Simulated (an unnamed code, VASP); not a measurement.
**LiH in VASP and in the unnamed code**

Contents of INCAR:

```
ALGO = Normal
EDIFF = 1E-7
EDIFFG = -0.01
ENCUT = 750
GGA = PE
GGA_COMPAT = False
IBRION = 2
ISIF = 3
ISMEAR = 0
LASPH = True
LCHARG = False
LREAL = False
LWAVE = False
NELM = 120
NELMIN = 4
NSW = 80
PREC = Accurate
SIGMA = 0.02
```

Contents of KPOINTS:

```
k-points
0
Gamma
  10 10 10
```

Contents of POSCAR:

```
LiH
1.0
    0.0000000000      2.0042606808      2.0042606808
    2.0042606808      0.0000000000      2.0042606808
    2.0042606808      2.0042606808      0.0000000000
Li H
1 1
Direct
    0.0000000000      0.0000000000      0.0000000000
    0.5000000000      0.5000000000      0.5000000000
```

Input for the unnamed code:

```yaml
crystal:
  lattice:
    - [0.0, 2.0042606808, 2.0042606808]
    - [2.0042606808, 0.0, 2.0042606808]
    - [2.0042606808, 2.0042606808, 0.0]
  atoms:
    - { symbol: Li, position: [0.0, 0.0, 0.0] }
    - { symbol: H, position: [0.5, 0.5, 0.5] }
basis:
  ecutwfc: 420
kpoints:
  mp_grid: { grid: [10, 10, 10] }
hamiltonian:
  xc: pbe
scf:
  occupations: { method: gaussian, width: 0.02 }
output:
  forces: true
  stress: true
  eigenvalues: true
relax:
  adjacent_minimum: "off"
  f_tol: 0.01
  max_steps: 60
  cell: { stress_tol: 0.1 }
```

Alike in both runs: task relaxation of cell and atoms; functional PBE; k mesh 10 × 10 × 10; occupations gaussian, width 0.02 eV; no spin polarisation.

|  | VASP | unnamed code |
| --- | --- | --- |
| version | VASP 6.6.1 | unnamed code |
| potentials or method | VASP PAW PBE potentials, release 64 (Li_sv, H) | scalar-relativistic, plane waves, PAW |
| plane-wave cutoff (eV) | 750 | 420 |
| valence electrons in the cell | 4 | 4 |

The unnamed code gave:

* gap on the k mesh at the Fermi level, each at its own relaxed structure (eV): 2.99
* relaxed volume (Å³/atom): 8.05
* relaxed length of the cell vector where the two differ most in proportion (Å): 2.834

Q: What did VASP give for the same quantities?

A: gap on the k mesh at the Fermi level, each at its own relaxed structure (eV): 2.98; relaxed volume (Å³/atom): 8.04; relaxed length of the cell vector where the two differ most in proportion (Å): 2.833.
